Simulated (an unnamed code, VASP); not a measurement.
# Mo3P5 in VASP and in the unnamed code

INCAR

```
  PREC = Accurate
  ENCUT = 600
  EDIFF = 1E-6
  ISMEAR = 0
  SIGMA = 0.1
  LREAL = F
  LASPH = T
  NELM = 80
  ALGO = Normal
  ISIF = 3
  LWAVE = F
  LCHARG = F
  GGA = PE
  IBRION = 2
  NSW = 90
  EDIFFG = -0.04
```

The input KPOINTS:

```
regular mesh
0
Gamma
  4 4 4
```

POSCAR

```
Mo3P5
1.0
    4.8079074500      0.0000000000      0.0000000000
    0.0000000000      4.8079074500      0.0000000000
    0.0000000000      0.0000000000      4.8079074500
Mo P
3 5
Direct
    0.5000000000      0.0000000000      0.0000000000
    0.0000000000      0.5000000000      0.0000000000
    0.0000000000      0.0000000000      0.5000000000
    0.0000000000      0.5000000000      0.5000000000
    0.5000000000      0.0000000000      0.5000000000
    0.5000000000      0.5000000000      0.0000000000
    0.5000000000      0.5000000000      0.5000000000
    0.0000000000      0.0000000000      0.0000000000
```

Input for the unnamed code:

```yaml
crystal:
  lattice:
    - [4.80790745, 0.0, 0.0]
    - [0.0, 4.80790745, 0.0]
    - [0.0, 0.0, 4.80790745]
  atoms:
    - { symbol: Mo, position: [0.5, 0.0, 0.0] }
    - { symbol: Mo, position: [0.0, 0.5, 0.0] }
    - { symbol: Mo, position: [0.0, 0.0, 0.5] }
    - { symbol: P, position: [0.0, 0.5, 0.5] }
    - { symbol: P, position: [0.5, 0.0, 0.5] }
    - { symbol: P, position: [0.5, 0.5, 0.0] }
    - { symbol: P, position: [0.5, 0.5, 0.5] }
    - { symbol: P, position: [0.0, 0.0, 0.0] }
basis:
  ecutwfc: 420
kpoints:
  mp_grid: { grid: [4, 4, 4] }
hamiltonian:
  xc: pbe
scf:
  occupations: { method: gaussian, width: 0.1 }
  lower_state_search: "off"
output:
  forces: true
  stress: true
  eigenvalues: true
relax:
  adjacent_minimum: "off"
  f_tol: 0.04
  max_steps: 70
  cell: { stress_tol: 0.4 }
```

Alike in both runs: task relaxation of cell and atoms; functional PBE; k mesh 4 × 4 × 4; occupations gaussian, width 0.1 eV; no spin polarisation.

|  | VASP | unnamed code |
| --- | --- | --- |
| version | VASP 6.6.1 | unnamed code |
| potentials or method | VASP PAW PBE potentials, release 64 (Mo_sv, P) | scalar-relativistic, plane waves, PAW |
| plane-wave cutoff (eV) | 600 | 420 |
| valence electrons in the cell | 67 | 67 |

```tsv
	VASP	unnamed code	unnamed code less VASP
gap on the k mesh at the Fermi level, each at its own relaxed structure (eV)	none	none	-
relaxed volume (Å³/atom)	15.17	15.12	-0.047
relaxed length of the cell vector where the two differ most in proportion (Å)	4.951	4.946	-0.0051
```

A gap of «none» marks a metal or a gap that the smearing closes.

How long it took:

- unnamed code: 11 s of wall time on 1 thread of an Arm Neoverse V2, started by `dft run input.yaml --threads 1 --pin off --max-ram 2048MiB --backend cpu --events-out ev --progress --plain --runs-dir out`.

Each run was timed once on a host shared with other jobs, which can slow it. The unnamed code's time covers its whole relaxation, of 4 steps. The unnamed code was a development build. These times show the scale of the cost.
